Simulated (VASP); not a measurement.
# MgO (Immm) in VASP: single point with PBEsol

Aim: the single point of MgO with PBEsol.

Program: VASP 6.6.1. These are calculated values, not measurements. Logs are shortened: lines on timing, memory, paths and dates and some standing lists are left out, and cuts for length are marked.

## Step 1: The cell of the first run

It takes space group Immm (No. 71, orthorhombic). The conventional cell has a = 2.950 Å, b = 2.993 Å, c = 4.173 Å, α = 90.00°, β = 90.00°, γ = 90.00°. Within 2.8 Å of Mg (site symmetry mmm) lie 6 O at 2.09 to 2.10 Å. O (site symmetry mmm) has 6 Mg at 2.09 to 2.10 Å within 2.8 Å.

## Step 2: Single point, PBEsol, non-collinear spin, zero start, spin-orbit coupling

Contents of INCAR:

```
PREC = Accurate
ENCUT = 600
EDIFF = 1E-6
ISMEAR = 0
SIGMA = 0.01
LREAL = F
LASPH = T
NELM = 200
ALGO = Normal
ISIF = 2
LWAVE = F
LCHARG = F
LNONCOLLINEAR = T
MAGMOM = 0 0 0 0 0 0
LORBIT = 11
LSORBIT = T
GGA_COMPAT = F
LORBMOM = T
GGA = PS
NBANDS = 20
```

Contents of KPOINTS:

```
regular mesh
0
Gamma
  8 8 8
```

Contents of POSCAR:

```
MgO
1.0
    0.0150839621      2.1013882587      2.0863042966
    2.1013882587      0.0150839621      2.0863042966
    2.1164722208      2.1164722208      0.0000000000
Mg O
1 1
Direct
    0.0000000000      0.0000000000      0.0000000000
    0.5000000000      0.5000000000      0.5000000000
```

Potentials or basis: VASP PAW PBE potentials, release 64 (Mg, O).

Launch:

```
$ cat potpaw_PBE.64/Mg/POTCAR potpaw_PBE.64/O/POTCAR > POTCAR
$ mpirun -np 1 vasp_ncl > vasp.out
```

OUTCAR:

```text
PREC = Accurate
   ENCUT = 600
   EDIFF = 1E-6
   ISMEAR = 0
   LREAL = F
   LASPH = T
   NELM = 200
   ISIF = 2
   LNONCOLLINEAR = T
   LORBIT = 11
   LSORBIT = T
   GGA = PS

 ion  position               nearest neighbor table
   1  0.000  0.000  0.000-   2 2.09   2 2.09   2 2.10   2 2.10   2 2.10   2 2.10
   2  0.500  0.500  0.500-   1 2.09   1 2.09   1 2.10   1 2.10   1 2.10   1 2.10

  LATTYP: Found a body centered orthorhombic cell.
 ALAT       =     2.9504798315
 B/A-ratio  =     1.0144599828
 C/A-ratio  =     1.4142135624

  Lattice vectors:

 A1 = (   2.1013882587,   0.0150839621,  -2.0863042966)
 A2 = (  -2.1013882587,  -0.0150839621,  -2.0863042966)
 A3 = (   0.0150839621,   2.1013882587,   2.0863042966)

Analysis of symmetry for initial positions (statically):
=====================================================================
 Subroutine PRICEL returns:
 Original cell was already a primitive cell.

 Routine SETGRP: Setting up the symmetry group for a
 body centered orthorhombic supercell.

 Subroutine GETGRP returns: Found  8 space group operations
 (whereof  8 operations were pure point group operations)
 out of a pool of  8 trial point group operations.

The static configuration has the point symmetry D_2h.

Analysis of symmetry for dynamics (positions and initial velocities):
=====================================================================
 Subroutine PRICEL returns:
 Original cell was already a primitive cell.

 Routine SETGRP: Setting up the symmetry group for a
 body centered orthorhombic supercell.

 Subroutine GETGRP returns: Found  8 space group operations
 (whereof  8 operations were pure point group operations)
 out of a pool of  8 trial point group operations.

The dynamic configuration has the point symmetry D_2h.

Analysis of structural, dynamic, and magnetic symmetry:
=====================================================================
 Subroutine PRICEL returns:
 Original cell was already a primitive cell.

 Routine SETGRP: Setting up the symmetry group for a
 body centered orthorhombic supercell.

 Subroutine GETGRP returns: Found  8 space group operations
 (whereof  8 operations were pure point group operations)
 out of a pool of  8 trial point group operations.

The overall configuration has the point symmetry D_2h.

 Subroutine INISYM returns: Found  8 space group operations
 (whereof  8 operations are pure point group operations),
 and found     1 'primitive' translations

----------------------------------------------------------------------------------------

                                     Primitive cell

  volume of cell :      18.4246

  direct lattice vectors                    reciprocal lattice vectors
     0.015083962  2.101388259  2.086304297    -0.239658232  0.239658232  0.239658232
     2.101388259  0.015083962  2.086304297     0.239658232 -0.239658232  0.239658232
     2.116472221  2.116472221  0.000000000     0.236242175  0.236242175 -0.239658232

  length of vectors
     2.961203431  2.961203431  2.993143719     0.415100235  0.415100235  0.411165172

  position of ions in fractional coordinates (direct lattice)
     0.000000000  0.000000000  0.000000000
     0.500000000  0.500000000  0.500000000

  ion indices of the primitive-cell ions
   primitive index   ion index
                 1           1
                 2           2

----------------------------------------------------------------------------------------

 KPOINTS: regular mesh

Automatic generation of k-mesh.
 Grid dimensions read from file:
 generate k-points for:    8    8    8

 Generating k-lattice:

  Cartesian coordinates                     Fractional coordinates (reciprocal lattice)
    -0.029957279  0.029957279  0.029957279     0.125000000 -0.000000000  0.000000000
[... 98 lines left out ...]
 number of electron       8.0000003 magnetization      -0.0000000      0.0000000     -0.0000000

 number of electron       8.0000003 magnetization      -0.0000000      0.0000000      0.0000000

 Free energy of the ion-electron system (eV)
  ---------------------------------------------------
  ext. energy  EPLUGINS =         0.00000000
  ---------------------------------------------------
  free energy    TOTEN  =       -12.51171827 eV

  energy without entropy =      -12.51171827  energy(sigma->0) =      -12.51171827

 E-fermi :   3.3027     XC(G=0): -11.3775

 val. band max:        3.2340667684   @ k =   0.0000   0.0000   0.0000
 cond. band min:       7.9386209454   @ k =   0.0000   0.0000   0.0000
 fundamental gap:      4.7045541770
 Fermi energy:         3.3026827287

 k-point     1 :       0.0000    0.0000    0.0000
  band No.  band energies     occupation
      1     -14.1067      1.00000
      2     -14.1067      1.00000
      3       3.1169      1.00000
      4       3.1169      1.00000
      5       3.1628      1.00000
      6       3.1628      1.00000
[... 541 lines left out ...]
     19      25.1277      0.00000
     20      25.1277      0.00000

 [... further k-points ...]

------------------------ aborting loop because EDIFF is reached ----------------------------------------

  FORCE on cell =-STRESS in cart. coord.  units (eV):
  Direction    XX          YY          ZZ          XY          YZ          ZX
  --------------------------------------------------------------------------------------
  -------------------------------------------------------------------------------------
  Total        0.1418547      0.1418547      0.3234539     -0.2414957      0.0000000      0.0000000
  in kB       12.3354904     12.3354904     28.1271125    -21.0001344      0.0000000      0.0000000
  external PRESSURE =      17.5993644 kB  Pullay stress =       0.0000000 kB

 VOLUME and BASIS-vectors are now :
 -----------------------------------------------------------------------------
  energy-cutoff  :      600.00
  volume of cell :       18.42
      direct lattice vectors                 reciprocal lattice vectors
     0.015083962  2.101388259  2.086304297    -0.239658232  0.239658232  0.239658232
     2.101388259  0.015083962  2.086304297     0.239658232 -0.239658232  0.239658232
     2.116472221  2.116472221  0.000000000     0.236242175  0.236242175 -0.239658232

 POSITION                                       TOTAL-FORCE (eV/Angst)
 -----------------------------------------------------------------------------------
      0.00000      0.00000      0.00000        -0.000000      0.000000      0.000000
      2.11647      2.11647      2.08630         0.000000     -0.000000      0.000000
 -----------------------------------------------------------------------------------
    total drift:                               -0.000000     -0.000000     -0.000000

  FREE ENERGIE OF THE ION-ELECTRON SYSTEM (eV)
  ---------------------------------------------------
  free  energy   TOTEN  =       -12.5117182747 eV

  energy  without entropy=      -12.5117182747  energy(sigma->0) =      -12.51171827

 orbital moment (x)

 # of ion     p       d       tot
 ----------------------------------------
  1         0.000   0.000   0.000
  2         0.000   0.000   0.000
 ----------------------------------------
            0.000   0.000   0.000

 orbital moment (y)

 # of ion     p       d       tot
 ----------------------------------------
  1         0.000  -0.000   0.000
  2         0.000   0.000   0.000
 ----------------------------------------
            0.000  -0.000   0.000

 orbital moment (z)

 # of ion     p       d       tot
 ----------------------------------------
  1         0.000   0.000   0.000
  2         0.000   0.000   0.000
 ----------------------------------------
            0.000   0.000   0.000

 Spin-Orbit-Coupling matrix elements

 Ion:    1  E_soc:     -0.0000376
 l=   1
     0.0000000    -0.0000063    -0.0000062
    -0.0000063     0.0000000    -0.0000063
    -0.0000062    -0.0000063     0.0000000
 l=   2
     0.0000000     0.0000000     0.0000000     0.0000000    -0.0000000
     0.0000000     0.0000000    -0.0000000     0.0000000    -0.0000000
     0.0000000    -0.0000000     0.0000000    -0.0000000     0.0000000
     0.0000000     0.0000000    -0.0000000     0.0000000    -0.0000000
    -0.0000000    -0.0000000     0.0000000    -0.0000000     0.0000000
 l=   3
     0.0000000     0.0000000     0.0000000     0.0000000     0.0000000     0.0000000     0.0000000
     0.0000000     0.0000000     0.0000000     0.0000000     0.0000000     0.0000000     0.0000000
     0.0000000     0.0000000     0.0000000     0.0000000     0.0000000     0.0000000     0.0000000
     0.0000000     0.0000000     0.0000000     0.0000000     0.0000000     0.0000000     0.0000000
     0.0000000     0.0000000     0.0000000     0.0000000     0.0000000     0.0000000     0.0000000
     0.0000000     0.0000000     0.0000000     0.0000000     0.0000000     0.0000000     0.0000000
     0.0000000     0.0000000     0.0000000     0.0000000     0.0000000     0.0000000     0.0000000

 Ion:    2  E_soc:     -0.0001657
 l=   1
     0.0000000    -0.0000276    -0.0000276
    -0.0000276     0.0000000    -0.0000276
    -0.0000276    -0.0000276     0.0000000
 l=   2
     0.0000000     0.0000000     0.0000000     0.0000000     0.0000000
     0.0000000     0.0000000     0.0000000     0.0000000     0.0000000
     0.0000000     0.0000000     0.0000000     0.0000000     0.0000000
     0.0000000     0.0000000     0.0000000     0.0000000     0.0000000
     0.0000000     0.0000000     0.0000000     0.0000000     0.0000000
 l=   3
     0.0000000     0.0000000     0.0000000     0.0000000     0.0000000     0.0000000     0.0000000
     0.0000000     0.0000000     0.0000000     0.0000000     0.0000000     0.0000000     0.0000000
     0.0000000     0.0000000     0.0000000     0.0000000     0.0000000     0.0000000     0.0000000
     0.0000000     0.0000000     0.0000000     0.0000000     0.0000000     0.0000000     0.0000000
     0.0000000     0.0000000     0.0000000     0.0000000     0.0000000     0.0000000     0.0000000
     0.0000000     0.0000000     0.0000000     0.0000000     0.0000000     0.0000000     0.0000000
     0.0000000     0.0000000     0.0000000     0.0000000     0.0000000     0.0000000     0.0000000

 total charge

# of ion       s       p       d       tot
------------------------------------------
    1        0.152   0.186   0.083   0.420
    2        1.534   3.551   0.000   5.085
--------------------------------------------------
tot          1.686   3.736   0.083   5.505

 magnetization (x)

# of ion       s       p       d       tot
------------------------------------------
    1        0.000   0.000   0.000   0.000
    2        0.000   0.000   0.000   0.000
--------------------------------------------------
tot          0.000   0.000   0.000   0.000

 magnetization (y)

# of ion       s       p       d       tot
------------------------------------------
    1        0.000   0.000   0.000   0.000
    2        0.000   0.000   0.000   0.000
--------------------------------------------------
tot          0.000   0.000   0.000   0.000

 magnetization (z)

# of ion       s       p       d       tot
------------------------------------------
    1        0.000   0.000   0.000   0.000
    2        0.000  -0.000   0.000  -0.000
--------------------------------------------------
tot          0.000   0.000   0.000   0.000
```

Wall time 75 s (1 thread of Intel Xeon 8481C, shared host); peak memory 0.23 GiB.

Results:

* Free energy: -12.5117 eV
* Pressure: 1.8 GPa
* Net moment: 0.00 μB per cell
* Valence electrons inside the program's atomic spheres: Mg 0.42; O 5.08

Stress tensor (GPa, compression positive):
```
 1.23 -2.10  0.00
-2.10  1.23  0.00
 0.00  0.00  2.81
```

Moments on the atoms (μB; x, y, z):
```
Mg  0.00 0.00 0.00
O   0.00 0.00 0.00
```

Caveat: the PAW data sets were made with another functional, which shifts forces and pressure a little.
